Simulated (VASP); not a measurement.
TaNiN2:

```
CELL_PARAMETERS angstrom
3.08111 0.00000 0.00000
-1.54056 2.66833 0.00000
0.00000 -1.77888 5.71093
ATOMIC_POSITIONS crystal
Ta 0.50000 0.00000 0.50000
Ni 0.00000 0.00000 0.00000
N 0.11900 0.23800 0.35700
N 0.88100 0.76200 0.64300
```

| Item | Value |
| --- | --- |
| Program | VASP 6.6.1 |
| Task | relaxation of cell and atoms |
| Functional | PBE |
| Potentials or basis | VASP PAW PBE potentials, release 64 (Ta_pv, Ni, N) |
| Cutoff | 600 eV |
| k mesh | 7 × 7 × 7 |
| Occupations | tetrahedron |
| Spin | no spin polarisation |
| Hubbard terms | Ni d U = 5.0 eV |

At the start: pressure 37.7 GPa; volume 11.74 Å³/atom.

Task: How do energy, volume and symmetry change on relaxing?

Result: Over 14 steps the energy falls by 524.5 meV/atom and the volume is 12.33 Å³/atom (+5.1 %); space group R-3m (No. 166, to 0.05 Å).

Step by step:
| step | energy change (eV) | largest force (eV/Å) | pressure (GPa) | volume (Å³) |
| --- | --- | --- | --- | --- |
| 1 | 0.0000 | 7.9301 | 37.71 | 46.95 |
| 2 | 1.7085 | 4.3197 | -31.52 | 68.12 |
| 3 | -1.7627 | 1.1286 | -12.82 | 54.12 |
| 4 | -1.7791 | 1.5309 | -10.37 | 53.51 |
| 5 | -1.7801 | 1.7017 | -9.30 | 53.27 |
| 6 | -2.0558 | 0.0971 | 1.47 | 49.26 |
| 7 | -2.0567 | 0.0402 | 0.66 | 49.49 |
| 8 | -2.0976 | 0.0653 | 0.34 | 49.29 |
| 9 | -2.0978 | 0.0644 | 0.32 | 49.27 |
| 10 | -2.0978 | 0.0647 | 0.32 | 49.28 |
| 11 | -2.0979 | 0.0431 | -0.51 | 49.43 |
| 12 | -2.0980 | 0.0020 | -0.19 | 49.37 |
| 13 | -2.0980 | 0.0132 | -0.07 | 49.35 |
| 14 | -2.0981 | 0.0009 | -0.01 | 49.33 |

Final structure:
```cif
data_structure
_symmetry_space_group_name_H-M 'P 1'
_symmetry_Int_Tables_number 1
_cell_length_a 3.1262
_cell_length_b 3.1262
_cell_length_c 6.1010
_cell_angle_alpha 104.845
_cell_angle_beta 90.000
_cell_angle_gamma 120.000
_cell_volume 49.33
loop_
_atom_site_label
_atom_site_type_symbol
_atom_site_fract_x
_atom_site_fract_y
_atom_site_fract_z
_atom_site_occupancy
Ta1 Ta 0.50000 0.00000 0.50000 1
Ni1 Ni 0.00000 0.00000 0.00000 1
N1 N 0.10522 0.21043 0.31565 1
N2 N 0.89478 0.78957 0.68435 1
```

Caveat: the electronic state changed during the relaxation; the run has no spin polarisation; U without spin polarisation on a metal has little footing; tetrahedron occupations give inexact forces and stress in metals.

Cost: the PBE+U cell relaxation behind this (4 atoms in its input) needed 10 min (wall time) on one MPI rank of Intel Xeon Platinum 8488C (Sapphire Rapids). The command was `mpirun -np 1 vasp_std > vasp.out`. The host was shared, so the time is rough.
